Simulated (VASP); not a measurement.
# SiO2 (P3_221) in VASP: a series of runs, part 2 of 2

VASP 6.6.1.

### 3 Single point, PBE

Input file INCAR:

```
SYSTEM = SiO2
  ALGO = Normal
  EDIFF = 1E-6
  ENCUT = 600
  GGA = PE
  GGA_COMPAT = .FALSE.
  ISIF = 2
  ISMEAR = -1
  ISYM = 0
  LASPH = .TRUE.
  LCHARG = .FALSE.
  LREAL = .FALSE.
  LWAVE = .FALSE.
  NBANDS = 63
  NELM = 120
  PREC = Accurate
  SIGMA = 0.01
```

Input file KPOINTS:

```
Automatic mesh
0
Gamma
  1 1 2
  0.25 0.25 0.25
```

Input file POSCAR:

```
SiO2
1.0
   -2.5092378800      4.3461275100      5.5095130900
    5.0184757700      0.0000000000      5.5095130900
    2.5092378850      4.3461275050      0.0000000000
Si O
6 12
Direct
    0.4048792500      0.9284540800      0.0715459200
    0.9048792500      0.4284540800      0.5715459200
    0.0000000000      0.0000000000      0.5235748300
    0.5000000000      0.5000000000      0.0235748300
    0.0951207500      0.5715459200      0.9048792500
    0.5951207500      0.0715459200      0.4048792500
    0.0622855700      0.4766923700      0.6816869900
    0.5622855700      0.9766923700      0.1816869900
    0.0641693600      0.8081419100      0.7774512850
    0.5641693600      0.3081419100      0.2774512850
    0.1820119800      0.0236326200      0.2323948250
    0.6820119800      0.5236326200      0.7323948250
    0.3179880200      0.4763673800      0.9380394250
    0.8179880200      0.9763673800      0.4380394250
    0.4358306400      0.6918580900      0.1497625550
    0.9358306400      0.1918580900      0.6497625550
    0.4377144300      0.0233076300      0.7206649300
    0.9377144300      0.5233076300      0.2206649300
```

Potentials or basis: VASP PAW PBE potentials, release 64 (Si, O).

Run with:

```
$ cat potpaw_PBE.64/Si/POTCAR potpaw_PBE.64/O/POTCAR > POTCAR
$ mpirun -np 1 vasp_std > vasp.out
```

OUTCAR:

```text
SYSTEM = SiO2
   EDIFF = 1E-6
   ENCUT = 600
   GGA = PE
   ISIF = 2
   ISMEAR = -1
   ISYM = 0
   LASPH = .TRUE.
   LREAL = .FALSE.
   NELM = 120
   PREC = Accurate

 ion  position               nearest neighbor table
   1  0.405  0.928  0.072-  17 1.63  11 1.63  15 1.63   8 1.63   3 3.12   4 3.12   6 3.12   6 3.12

   2  0.905  0.428  0.572-  18 1.63  12 1.63  16 1.63   7 1.63   4 3.12   3 3.12   5 3.12   5 3.12

   3  0.000  0.000  0.524-  16 1.63   9 1.63  11 1.63  14 1.63   1 3.12   2 3.12   5 3.12   6 3.12
[... 7 lines left out ...]
   7  0.062  0.477  0.682-   5 1.63   2 1.63
   8  0.562  0.977  0.182-   6 1.63   1 1.63
   9  0.064  0.808  0.777-   3 1.63   5 1.63
  10  0.564  0.308  0.277-   4 1.63   6 1.63
  11  0.182  0.024  0.232-   1 1.63   3 1.63
  12  0.682  0.524  0.732-   2 1.63   4 1.63
  13  0.318  0.476  0.938-   5 1.63   4 1.63
  14  0.818  0.976  0.438-   6 1.63   3 1.63
  15  0.436  0.692  0.150-   4 1.63   1 1.63
  16  0.936  0.192  0.650-   3 1.63   2 1.63
  17  0.438  0.023  0.721-   1 1.63   6 1.63
  18  0.938  0.523  0.221-   2 1.63   5 1.63

IMPORTANT INFORMATION: All symmetrisations will be switched off!
NOSYMM: (Re-)initialisation of all symmetry stuff for point group C_1.

[... 247 lines left out ...]
      3     -17.8664      2.00000
      4     -17.8535      2.00000
      5     -17.1651      2.00000
      6     -16.9757      2.00000
[... 52 lines left out ...]
     59      10.8969      0.00000
     60      10.9465      0.00000
 [bands above 60 left out]

------------------------ aborting loop because EDIFF is reached ----------------------------------------

  FORCE on cell =-STRESS in cart. coord.  units (eV):
  Direction    XX          YY          ZZ          XY          YZ          ZX
  --------------------------------------------------------------------------------------
  -------------------------------------------------------------------------------------
  Total       -0.1910527     -0.1656878     -0.1868778      0.0014709     -0.0069476      0.0215911
  in kB       -1.2736388     -1.1045458     -1.2458069      0.0098056     -0.0463155      0.1439353
  external PRESSURE =      -1.2079972 kB  Pullay stress =       0.0000000 kB

 VOLUME and BASIS-vectors are now :
 -----------------------------------------------------------------------------
  energy-cutoff  :      600.00
  volume of cell :      240.34
      direct lattice vectors                 reciprocal lattice vectors
    -2.509237880  4.346127510  5.509513090    -0.099631845  0.057522473  0.090752121
     5.018475770  0.000000000  5.509513090     0.099631845 -0.057522473  0.090752121
     2.509237885  4.346127505  0.000000000     0.099631845  0.172567417 -0.090752121

 POSITION                                       TOTAL-FORCE (eV/Angst)
 -----------------------------------------------------------------------------------
      3.82301      2.07060      7.34602         0.010036     -0.014740      0.003009
      1.31377      6.41673      7.34602         0.010055     -0.014729      0.002941
      1.31377      2.27552      0.00000         0.007519      0.013192     -0.000788
      1.31377      2.27552      5.50951         0.007484      0.013193     -0.000685
      4.90017      4.34613      3.67301        -0.015037      0.001416     -0.002243
     -0.11831      4.34613      3.67301        -0.015133      0.001483     -0.002282
[... 10 lines left out ...]
      0.82696      5.03446      2.54001        -0.011069      0.011290      0.008579
      0.82696      5.03446      8.04952        -0.010934      0.011160      0.008478
 -----------------------------------------------------------------------------------
    total drift:                               -0.000682     -0.001162      0.000122

  FREE ENERGIE OF THE ION-ELECTRON SYSTEM (eV)
  ---------------------------------------------------
  free  energy   TOTEN  =      -142.3330245144 eV

  energy  without entropy=     -142.3330245144  energy(sigma->0) =     -142.33302451
```

Run time: 2.4 min. Hardware: 1 thread of Intel Xeon 8259CL, shared host; peak memory 0.32 GiB.

What came out:

```yaml
Free_energy: -142.3330 eV
Pressure: -0.1 GPa
Largest_force: 0.018 eV/Å
Band_gap_on_the_k_mesh: 6.19 eV
```

Forces in eV/Å, atoms in the order of the input:
```
Si   0.010 -0.015  0.003
Si   0.010 -0.015  0.003
Si   0.008  0.013 -0.001
Si   0.007  0.013 -0.001
Si  -0.015  0.001 -0.002
Si  -0.015  0.001 -0.002
O    0.013 -0.005 -0.007
O    0.014 -0.005 -0.007
O   -0.009 -0.011 -0.002
O   -0.009 -0.011 -0.002
O   -0.004  0.015 -0.004
O   -0.004  0.015 -0.004
O    0.011  0.004  0.005
O    0.011  0.004  0.005
O   -0.004 -0.015  0.000
O   -0.004 -0.015  0.000
O   -0.011  0.011  0.009
O   -0.011  0.011  0.008
```

Caveat: a shifted mesh leaves out Γ, where band edges can lie. A k mesh can miss the band edges.

### 4 Relaxation of the atoms, PBE

Input file INCAR:

```
PREC = Accurate ; ENCUT = 520
EDIFF = 1E-7 ; ISMEAR = -1
SIGMA = 0.01 ; LREAL = F
LASPH = T ; NELM = 120
ALGO = Normal ; ISIF = 2
LWAVE = F ; LCHARG = F
GGA = PE ; IBRION = 2
NSW = 100 ; EDIFFG = -0.03
ISYM = 0 ; GGA_COMPAT = F
NELMIN = 4
```

KPOINTS is that of step 3.

Input file POSCAR:

```
SiO2
1.0
   -2.5092378800      4.3461275100      5.5095130900
    5.0184757700      0.0000000000      5.5095130900
    2.5092378850      4.3461275050      0.0000000000
Si O
6 12
Direct
    0.4048792500      0.9284540800      0.0715459200
    0.9048792500      0.4284540800      0.5715459200
    0.0000000000      0.0000000000      0.5235748300
    0.5000000000      0.5000000000      0.0235748300
    0.0951207500      0.5715459200      0.9048792500
    0.5951207500      0.0715459200      0.4048792500
    0.0622855700      0.4766923700      0.6816869900
    0.5622855700      0.9766923700      0.1816869900
    0.0641693600      0.8081419100      0.7774512800
    0.5641693600      0.3081419100      0.2774512800
    0.1820119800      0.0236326200      0.2323948200
    0.6820119800      0.5236326200      0.7323948200
    0.3179880200      0.4763673800      0.9380394300
    0.8179880200      0.9763673800      0.4380394300
    0.4358306400      0.6918580900      0.1497625600
    0.9358306400      0.1918580900      0.6497625600
    0.4377144300      0.0233076300      0.7206649300
    0.9377144300      0.5233076300      0.2206649300
```

Run with:

```
$ cat potpaw_PBE.64/Si/POTCAR potpaw_PBE.64/O/POTCAR > POTCAR
$ mpirun -np 1 vasp_std > vasp.out
```

Wall time 90 s (1 thread of Intel Xeon 8259CL, shared host); peak memory 0.31 GiB.

The run converged. Its results:

- Free energy: -142.2864 eV
- Pressure after relaxing: 0.1 GPa
- Largest force after relaxing: 0.018 eV/Å
- Band gap on the k mesh: 6.19 eV

Forces in eV/Å, atoms in the order of the input:
```
Si   0.010 -0.015  0.003
Si   0.010 -0.015  0.003
Si   0.007  0.013 -0.001
Si   0.007  0.013 -0.001
Si  -0.015  0.001 -0.002
Si  -0.015  0.001 -0.002
O    0.010 -0.005 -0.006
O    0.010 -0.005 -0.006
O   -0.007 -0.008  0.000
O   -0.007 -0.008  0.000
O   -0.002  0.013 -0.002
O   -0.002  0.013 -0.002
O    0.008  0.004  0.003
O    0.008  0.004  0.003
O   -0.002 -0.012 -0.002
O   -0.002 -0.012 -0.002
O   -0.009  0.009  0.007
O   -0.009  0.009  0.007
```

Final structure:
```yaml
crystal:
  lattice:
    - [-2.50924, 4.34613, 5.50951]
    - [5.01848, 0.00000, 5.50951]
    - [2.50924, 4.34613, 0.00000]
  atoms:
    - { symbol: Si, position: [0.40488, 0.92845, 0.07155] }
    - { symbol: Si, position: [0.90488, 0.42845, 0.57155] }
    - { symbol: Si, position: [0.00000, 0.00000, 0.52357] }
    - { symbol: Si, position: [0.50000, 0.50000, 0.02357] }
    - { symbol: Si, position: [0.09512, 0.57155, 0.90488] }
    - { symbol: Si, position: [0.59512, 0.07155, 0.40488] }
    - { symbol: O, position: [0.06229, 0.47669, 0.68169] }
    - { symbol: O, position: [0.56229, 0.97669, 0.18169] }
    - { symbol: O, position: [0.06417, 0.80814, 0.77745] }
    - { symbol: O, position: [0.56417, 0.30814, 0.27745] }
    - { symbol: O, position: [0.18201, 0.02363, 0.23239] }
    - { symbol: O, position: [0.68201, 0.52363, 0.73239] }
    - { symbol: O, position: [0.31799, 0.47637, 0.93804] }
    - { symbol: O, position: [0.81799, 0.97637, 0.43804] }
    - { symbol: O, position: [0.43583, 0.69186, 0.14976] }
    - { symbol: O, position: [0.93583, 0.19186, 0.64976] }
    - { symbol: O, position: [0.43771, 0.02331, 0.72066] }
    - { symbol: O, position: [0.93771, 0.52331, 0.22066] }
```

Levels at points of the mesh, in eV from the valence-band top:
| k point | band 46 | band 47 | band 48 | band 49 | band 50 | band 51 |
| --- | --- | --- | --- | --- | --- | --- |
| (0.25, 0.25, 0.12) | -0.34 | -0.17 | -0.07 | 6.19 | 8.26 | 8.87 |

Caveat: the relaxation stopped at its first step, so nothing moved; a shifted mesh leaves out Γ, where band edges can lie. A k mesh can miss the band edges.
